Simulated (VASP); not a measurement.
Set up this calculation in VASP 6.6.1, as the native input.

```
Task                   : single point
Functional             : PBE
Potentials or basis    : VASP PAW PBE potentials, release 64 (Zn, In_d, O)
Cutoff                 : 520 eV
k mesh                 : 6 × 6 × 4
Occupations            : gaussian, width 0.1 eV
Spin                   : no spin polarisation
Dipole correction      : no
Further INCAR settings : ALGO = Normal; EDIFF = 1e-07; NBANDS = 30
```

The structure of Zn2InO lies in POSCAR:

```
Zn2InO
1.0
    3.8323421200      0.0000000000      0.0000000000
   -1.9161710600      3.3189056300      0.0000000000
    0.0000000000      0.0000000000      4.8527617000
Zn In O
2 1 1
Direct
    0.0000000000      0.0000000000      0.2501881100
    0.0000000000      0.0000000000      0.7498118900
    0.6666666700      0.3333333300      0.5000000000
    0.3333333300      0.6666666700      0.0000000000
```

The cell was generated, and may not be a known phase.

One way to write it, as run:

INCAR

```
ALGO     = Normal         # electronic algorithm
EDIFF    = 1E-7           # SCF threshold, eV
ENCUT    = 520            # plane-wave cutoff, eV
GGA      = PE             # functional
ISIF     = 2              # what is computed and relaxed
ISMEAR   = 0              # smearing method
LASPH    = T              # aspherical terms in the spheres
LCHARG   = F              # write CHGCAR
LREAL    = F              # projectors in reciprocal space
LWAVE    = F              # write WAVECAR
NBANDS   = 30             # bands
NELM     = 80             # most SCF steps
PREC     = Accurate       # precision mode
SIGMA    = 0.1            # smearing width, eV
```

KPOINTS

```
k-points
0
Gamma
  6 6 4
```

Potentials or basis: VASP PAW PBE potentials, release 64 (Zn, In_d, O).

Run with:

```bash
$ cat potpaw_PBE.64/Zn/POTCAR potpaw_PBE.64/In_d/POTCAR potpaw_PBE.64/O/POTCAR > POTCAR
$ mpirun -np 1 vasp_std > vasp.out
```

Results of the run:

```yaml
Pressure: 14.3 GPa
Largest_force: 2.096 eV/Å
Band_gap_on_the_k_mesh: zero (an odd number of electrons rules out a gap without spin polarisation)
```

Caveat: the cell stands under pressure; spin-orbit coupling is left out, which moves the levels of the heavy elements; forces of over 1 eV/Å act on the atoms, so gaps and moduli don't describe the material at rest.

Wall time 21 s on 1 thread of Intel(R) Xeon(R) 6975P-C (Granite Rapids), on a shared host, peak memory 0.2 GiB.
